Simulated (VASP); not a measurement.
# SnSe in VASP: further runs

Runs on SnSe. Level: LDA. Tasks: single point.

All numbers are computed with VASP 6.6.1; they aren't measurements. Logs are shortened: lines on timing, memory, paths and dates and some standing lists are left out, and cuts for length are marked.

## Step 1: The cell of the first run

The cell holds a slab with vacuum, 4 atoms: a = 4.190 Å, b = 4.190 Å, c = 10.650 Å, α = 90.00°, β = 90.00°, γ = 90.00°.

## Step 2: Single point, LDA (strain +0.000 along x and y, -0.030 along z)

Contents of INCAR:

```
ALGO = Normal ; EDIFF = 1E-6
ENCUT = 520 ; GGA = CA
ISIF = 2 ; ISMEAR = 0
LASPH = T ; LCHARG = F
LREAL = F ; LWAVE = F
NBANDS = 28 ; NELM = 100
PREC = Accurate ; SIGMA = 0.05
```

Contents of KPOINTS:

```
k-points
0
Gamma
  6 6 4
```

Contents of POSCAR:

```
SnSe
1.0
    4.1898989384      0.0000000000      0.0000000000
    0.0000000000      4.1898989384      0.0000000000
    0.0000000000      0.0000000000     10.6502342162
Sn Se
2 2
Direct
    0.5000000000      0.0000000000      0.3781633345
    0.0000000000      0.5000000000      0.6218366655
    0.5000000000      0.0000000000      0.6217782147
    0.0000000000      0.5000000000      0.3782217853
```

Potentials or basis: VASP PAW LDA potentials, release 64 (Sn_d, Se).

On the command line:

```sh
$ cat potpaw_LDA.64/Sn_d/POTCAR potpaw_LDA.64/Se/POTCAR > POTCAR
$ mpirun -np 1 vasp_std > vasp.out
```

OUTCAR:

```text
EDIFF = 1E-6
   ENCUT = 520
   GGA = CA
   ISIF = 2
   ISMEAR = 0
   LASPH = T
   LREAL = F
   NELM = 100
   PREC = Accurate

 ion  position               nearest neighbor table
   1  0.500  0.000  0.378-   3 2.59   4 2.96   4 2.96   4 2.96   4 2.96
   2  0.000  0.500  0.622-   4 2.59   3 2.96   3 2.96   3 2.96   3 2.96
   3  0.500  0.000  0.622-   1 2.59   2 2.96   2 2.96   2 2.96   2 2.96
   4  0.000  0.500  0.378-   2 2.59   1 2.96   1 2.96   1 2.96   1 2.96

  LATTYP: Found a simple tetragonal cell.
 ALAT       =     4.1898989384
 C/A-ratio  =     2.5418833181

  Lattice vectors:

 A1 = (   4.1898989384,   0.0000000000,   0.0000000000)
 A2 = (   0.0000000000,   4.1898989384,   0.0000000000)
 A3 = (   0.0000000000,   0.0000000000,  10.6502342162)

Analysis of symmetry for initial positions (statically):
=====================================================================
 Subroutine PRICEL returns:
 Original cell was already a primitive cell.

 Routine SETGRP: Setting up the symmetry group for a
 simple tetragonal supercell.

 Subroutine GETGRP returns: Found 16 space group operations
 (whereof  8 operations were pure point group operations)
 out of a pool of 16 trial point group operations.

The static configuration has the point symmetry D_2d.
 The point group associated with its full space group is D_4h.

Analysis of symmetry for dynamics (positions and initial velocities):
=====================================================================
 Subroutine PRICEL returns:
 Original cell was already a primitive cell.

 Routine SETGRP: Setting up the symmetry group for a
 simple tetragonal supercell.

 Subroutine GETGRP returns: Found 16 space group operations
 (whereof  8 operations were pure point group operations)
 out of a pool of 16 trial point group operations.

The dynamic configuration has the point symmetry D_2d.
 The point group associated with its full space group is D_4h.

 Subroutine INISYM returns: Found 16 space group operations
 (whereof  8 operations are pure point group operations),
 and found     1 'primitive' translations

----------------------------------------------------------------------------------------

                                     Primitive cell

  volume of cell :     186.9676

  direct lattice vectors                    reciprocal lattice vectors
     4.189898938  0.000000000  0.000000000     0.238669241  0.000000000  0.000000000
     0.000000000  4.189898938  0.000000000     0.000000000  0.238669241  0.000000000
     0.000000000  0.000000000 10.650234216     0.000000000  0.000000000  0.093894649

  length of vectors
     4.189898938  4.189898938 10.650234216     0.238669241  0.238669241  0.093894649

  position of ions in fractional coordinates (direct lattice)
     0.500000000  0.000000000  0.378163335
     0.000000000  0.500000000  0.621836665
     0.500000000  0.000000000  0.621778215
     0.000000000  0.500000000  0.378221785

  ion indices of the primitive-cell ions
   primitive index   ion index
                 1           1
                 2           2
                 3           3
                 4           4

----------------------------------------------------------------------------------------

 KPOINTS: k-points

Automatic generation of k-mesh.
 Grid dimensions read from file:
 generate k-points for:    6    6    4

 Generating k-lattice:

  Cartesian coordinates                     Fractional coordinates (reciprocal lattice)
     0.039778207  0.000000000  0.000000000     0.166666667  0.000000000  0.000000000
     0.000000000  0.039778207  0.000000000     0.000000000  0.166666667  0.000000000
     0.000000000  0.000000000  0.023473662     0.000000000  0.000000000  0.250000000

  Length of vectors
     0.039778207  0.039778207  0.023473662

  Shift w.r.t. Gamma in fractional coordinates (k-lattice)
     0.000000000  0.000000000  0.000000000

 Subroutine IBZKPT returns following result:
 ===========================================

 Found     30 irreducible k-points:

 Following reciprocal coordinates:
            Coordinates               Weight
  0.000000  0.000000  0.000000      1.000000
  0.166667  0.000000  0.000000      4.000000
  0.333333  0.000000  0.000000      4.000000
  0.500000  0.000000  0.000000      2.000000
  0.166667  0.166667  0.000000      4.000000
  0.333333  0.166667  0.000000      8.000000
[... 16 lines left out ...]
  0.333333  0.000000  0.500000      4.000000
  0.500000  0.000000  0.500000      2.000000
 [... further k-points ...]
   k-points           NKPTS =     30   k-points in BZ     NKDIM =     30   number of bands    NBANDS=     28
   number of dos      NEDOS =    301   number of ions     NIONS =      4
   total plane-waves  NPLWV =  81920
   dimension x,y,z NGX =    32 NGY =   32 NGZ =   80
   dimension x,y,z NGXF=    64 NGYF=   64 NGZF=  160
   ions per type =               2   2
   NGX,Y,Z   is equivalent  to a cutoff of  12.70, 12.70, 12.49 a.u.
   NGXF,Y,Z  is equivalent  to a cutoff of  25.39, 25.39, 24.98 a.u.
 SYSTEM =  unknown system
   PREC   = accura    normal or accurate (medium, high low for compatibility)
   ISTART =      0    job   : 0-new  1-cont  2-samecut
   ICHARG =      2    charge: 1-file 2-atom 10-const
   ISPIN  =      1    spin polarized calculation?
   LNONCOLLINEAR =      F non collinear calculations
   LSORBIT =      F    spin-orbit coupling
   LASPH  =      T    aspherical Exc in radial PAW
   ENCUT  =  520.0 eV  38.22 Ry    6.18 a.u.   7.79  7.79 19.80*2*pi/ulx,y,z
   NELM   =    100;   NELMIN=  2; NELMDL= -5     # of ELM steps
   EDIFF  = 0.1E-05   stopping-criterion for ELM
   LREAL  =      F    real-space projection
   EDIFFG = 0.1E-04   stopping-criterion for IOM
   NSW    =      0    number of steps for IOM
   IBRION =     -1    ionic relax: 0-MD 1-quasi-New 2-CG
   NFREE  =      0    steps in history (QN), initial steepest desc. (CG)
   ISIF   =      2    stress and relaxation
   ISYM   =      2    0-nonsym 1-usesym 2-fastsym
   POTIM  = 0.5000    time-step for ionic-motion
   TEBEG  =    0.0;   TEEND  =   0.0 temperature during run
   PSTRESS=    0.0 pullay stress
   NELECT =      40.0000    total number of electrons
   NUPDOWN=      -1.0000    fix difference up-down
   EMIN   =  10.00;   EMAX   =-10.00  energy-range for DOS
   EFERMI =   0.00;   METHOD = LEGACY
   ISMEAR =     0;   SIGMA  =   0.05  broadening in eV -4-tet -1-fermi 0-gaus
   EFERMI_NEDOS =   21; number of points for ismear=-14 and -15
   IALGO  =     38    algorithm
   IMIX   =      4    mixing-type and parameters
     AMIX     =   0.40;   BMIX     =  1.00
     AMIX_MAG =   1.60;   BMIX_MAG =  1.00
  volume/ion in A,a.u.               =      46.74       315.43
  Fermi-wavevector in a.u.,A,eV,Ry     =   0.979128  1.850283 13.043788  0.958691
  Thomas-Fermi vector in A             =   2.109957
   LORBIT       =      0    0 simple, 1 ext, 2 COOP (PROOUT), +10 PAW based schemes
   GGA     = CA    functional components
   LHFCALC =     F    Hartree Fock is set to
   AEXX    =    0.0000 exact exchange contribution
   IVDW    =     0    specifies the selected vdW correction
   LEPSILON=     F    determine dielectric tensor
   LRPA    =     F    only Hartree local field effects (RPA)
 non-spin polarized calculation
 Gauss-broadening in eV      SIGMA  =   0.05
  energy-cutoff  :      520.00
  volume of cell :      186.97
 maximum number of plane-waves:      5080
 NGX is ok and might be reduce to    32

 number of electron      39.9999976 magnetization

 Free energy of the ion-electron system (eV)
  ---------------------------------------------------
  ext. energy  EPLUGINS =         0.00000000
  ---------------------------------------------------
  free energy    TOTEN  =       -18.45149863 eV

  energy without entropy =      -18.45149863  energy(sigma->0) =      -18.45149863

 E-fermi :   1.2495     XC(G=0):  -6.4815

 val. band max:        1.0239055438   @ k =   0.3333   0.0000   0.5000
 cond. band min:       2.3811968451   @ k =   0.3333   0.0000   0.5000
 fundamental gap:      1.3572913013
 Fermi energy:         1.2494728119

 k-point     1 :       0.0000    0.0000    0.0000
  band No.  band energies     occupation
      1     -20.0968      2.00000
      2     -20.0719      2.00000
      3     -20.0687      2.00000
      4     -20.0612      2.00000
      5     -20.0550      2.00000
      6     -20.0467      2.00000
[... 20 lines left out ...]
     27       6.5544      0.00000
     28       6.8062      0.00000

 k-point     2 :       0.1667    0.0000    0.0000
  band No.  band energies     occupation
      1     -20.0913      2.00000
      2     -20.0710      2.00000
      3     -20.0680      2.00000
      4     -20.0600      2.00000
      5     -20.0591      2.00000
      6     -20.0474      2.00000
[... 20 lines left out ...]
     27       6.3504      0.00000
     28       6.3702      0.00000

 k-point     3 :       0.3333    0.0000    0.0000
  band No.  band energies     occupation
      1     -20.0791      2.00000
      2     -20.0750      2.00000
      3     -20.0691      2.00000
      4     -20.0595      2.00000
      5     -20.0586      2.00000
      6     -20.0477      2.00000
[... 20 lines left out ...]
     27       5.8667      0.00000
     28       7.4690      0.00000

 k-point     4 :       0.5000    0.0000    0.0000
  band No.  band energies     occupation
      1     -20.0752      2.00000
      2     -20.0752      2.00000
      3     -20.0672      2.00000
      4     -20.0672      2.00000
      5     -20.0502      2.00000
      6     -20.0502      2.00000
[... 20 lines left out ...]
     27       6.7772      0.00000
     28       6.7772      0.00000

 k-point     5 :       0.1667    0.1667    0.0000
  band No.  band energies     occupation
      1     -20.0883      2.00000
      2     -20.0746      2.00000
      3     -20.0644      2.00000
      4     -20.0619      2.00000
      5     -20.0562      2.00000
      6     -20.0478      2.00000
[... 20 lines left out ...]
     27       6.0590      0.00000
     28       7.1233      0.00000

 k-point     6 :       0.3333    0.1667    0.0000
  band No.  band energies     occupation
      1     -20.0856      2.00000
      2     -20.0816      2.00000
      3     -20.0628      2.00000
      4     -20.0554      2.00000
      5     -20.0544      2.00000
      6     -20.0470      2.00000
[... 463 lines left out ...]
      5     -20.0550      2.00000
      6     -20.0468      2.00000
[... 20 lines left out ...]
     27       6.5499      0.00000
     28       6.8062      0.00000

 k-point    22 :       0.1667    0.0000    0.5000
  band No.  band energies     occupation
      1     -20.0913      2.00000
      2     -20.0710      2.00000
      3     -20.0680      2.00000
      4     -20.0600      2.00000
      5     -20.0591      2.00000
      6     -20.0474      2.00000
[... 20 lines left out ...]
     27       6.2118      0.00000
     28       6.3552      0.00000

 k-point    23 :       0.3333    0.0000    0.5000
  band No.  band energies     occupation
      1     -20.0791      2.00000
      2     -20.0750      2.00000
      3     -20.0691      2.00000
      4     -20.0595      2.00000
      5     -20.0586      2.00000
      6     -20.0477      2.00000
[... 20 lines left out ...]
     27       6.6391      0.00000
     28       7.2786      0.00000

 k-point    24 :       0.5000    0.0000    0.5000
  band No.  band energies     occupation
      1     -20.0752      2.00000
      2     -20.0752      2.00000
      3     -20.0672      2.00000
      4     -20.0672      2.00000
      5     -20.0502      2.00000
      6     -20.0502      2.00000
[... 20 lines left out ...]
     27       7.3679      0.00000
     28       7.3679      0.00000

 [... further k-points ...]

------------------------ aborting loop because EDIFF is reached ----------------------------------------

  FORCE on cell =-STRESS in cart. coord.  units (eV):
  Direction    XX          YY          ZZ          XY          YZ          ZX
  --------------------------------------------------------------------------------------
  -------------------------------------------------------------------------------------
  Total        0.4327268      0.4327268      2.6757103      0.0000000      0.0000000      0.0000000
  in kB        3.7081570      3.7081570     22.9289101      0.0000000      0.0000000      0.0000000
  external PRESSURE =      10.1150747 kB  Pullay stress =       0.0000000 kB

 VOLUME and BASIS-vectors are now :
 -----------------------------------------------------------------------------
  energy-cutoff  :      520.00
  volume of cell :      186.97
      direct lattice vectors                 reciprocal lattice vectors
     4.189898938  0.000000000  0.000000000     0.238669241  0.000000000  0.000000000
     0.000000000  4.189898938  0.000000000     0.000000000  0.238669241  0.000000000
     0.000000000  0.000000000 10.650234216     0.000000000  0.000000000  0.093894649

 POSITION                                       TOTAL-FORCE (eV/Angst)
 -----------------------------------------------------------------------------------
      2.09495      0.00000      4.02753        -0.000000      0.000000     -0.534977
      0.00000      2.09495      6.62271         0.000000      0.000000      0.534977
      2.09495      0.00000      6.62208         0.000000      0.000000      0.507745
      0.00000      2.09495      4.02815         0.000000      0.000000     -0.507745
 -----------------------------------------------------------------------------------
    total drift:                                0.000000      0.000000      0.000000

  FREE ENERGIE OF THE ION-ELECTRON SYSTEM (eV)
  ---------------------------------------------------
  free  energy   TOTEN  =       -18.4514986292 eV

  energy  without entropy=      -18.4514986292  energy(sigma->0) =      -18.45149863
```

Run time: 55 s. Hardware: 1 thread of Intel Xeon 6975P-C (Granite Rapids), shared host; peak memory 0.31 GiB.

Results:

```
Free energy            : -18.4515 eV
Largest force          : 0.535 eV/Å
Band gap on the k mesh : 1.36 eV
```

Forces in eV/Å, atoms in the order of the input:
```
Sn   0.000  0.000 -0.535
Sn   0.000  0.000  0.535
Se   0.000  0.000  0.508
Se   0.000  0.000 -0.508
```

Levels at points of the mesh, in eV from the valence-band top:
```tsv
k point	band 18	band 19	band 20	band 21	band 22	band 23
(0.00, 0.00, 0.00)	-2.00	-2.00	-0.53	1.70	3.41	3.75
(0.50, 0.00, 0.00)	-1.80	-0.24	-0.24	1.51	1.51	1.93
(0.50, 0.50, 0.00)	-3.64	-1.88	-1.88	3.81	3.81	4.46
(0.00, 0.00, 0.50)	-2.00	-2.00	-0.54	1.51	3.41	4.56
(0.50, 0.00, 0.50)	-1.80	-0.24	-0.24	1.51	1.51	1.93
(0.50, 0.50, 0.50)	-3.64	-1.88	-1.88	3.76	3.76	4.51
```

Caveat: the cell differs from its parent crystal (strain +0.000 along x and y, -0.030 along z); there is no dipole correction, which matters where the two faces differ; spin-orbit coupling is left out, which moves the levels of the heavy elements.

## Step 3: Single point, LDA (strain -0.015 along x and y, +0.000 along z)

Contents of INCAR:

```
PREC = Accurate
ENCUT = 520
EDIFF = 1E-6
ISMEAR = 0
SIGMA = 0.05
LREAL = F
LASPH = T
NELM = 100
ALGO = Normal
ISIF = 2
LWAVE = F
LCHARG = F
GGA = CA
NBANDS = 28
```

Contents of KPOINTS:

```
Automatic mesh
0
Gamma
  6 6 4
```

Contents of POSCAR:

```
SnSe
1.0
    4.1270504543      0.0000000000      0.0000000000
    0.0000000000      4.1270504543      0.0000000000
    0.0000000000      0.0000000000     10.9796229033
Sn Se
2 2
Direct
    0.5000000000      0.0000000000      0.3781633345
    0.0000000000      0.5000000000      0.6218366655
    0.5000000000      0.0000000000      0.6217782147
    0.0000000000      0.5000000000      0.3782217853
```

Potentials or basis: VASP PAW LDA potentials, release 64 (Sn_d, Se).

On the command line:

```sh
$ cat potpaw_LDA.64/Sn_d/POTCAR potpaw_LDA.64/Se/POTCAR > POTCAR
$ mpirun -np 1 vasp_std > vasp.out
```

It took 58 s on 1 thread of Intel Xeon 6975P-C (Granite Rapids), shared host; peak memory 0.31 GiB.

It converged, with:

```
Free energy            : -18.4653 eV
Largest force          : 0.104 eV/Å
Band gap on the k mesh : 1.34 eV (least direct gap 1.50 eV)
```

Forces on the atoms (eV/Å):
```
Sn   0.000  0.000 -0.104
Sn   0.000  0.000  0.104
Se   0.000  0.000  0.081
Se   0.000  0.000 -0.081
```

Levels at points of the mesh, in eV from the valence-band top:
| k point | band 18 | band 19 | band 20 | band 21 | band 22 | band 23 |
| --- | --- | --- | --- | --- | --- | --- |
| (0.00, 0.00, 0.00) | -2.18 | -2.18 | -0.67 | 1.47 | 3.42 | 3.59 |
| (0.50, 0.00, 0.00) | -1.77 | -0.09 | -0.09 | 1.50 | 1.50 | 1.91 |
| (0.50, 0.50, 0.00) | -3.95 | -1.96 | -1.96 | 3.47 | 3.47 | 4.30 |
| (0.00, 0.00, 0.50) | -2.18 | -2.18 | -0.67 | 1.34 | 3.42 | 4.73 |
| (0.50, 0.00, 0.50) | -1.77 | -0.09 | -0.09 | 1.50 | 1.50 | 1.91 |
| (0.50, 0.50, 0.50) | -3.95 | -1.96 | -1.96 | 3.44 | 3.44 | 4.33 |

Caveat: the cell differs from its parent crystal (strain -0.015 along x and y, +0.000 along z); there is no dipole correction, which matters where the two faces differ; spin-orbit coupling is left out, which moves the levels of the heavy elements.
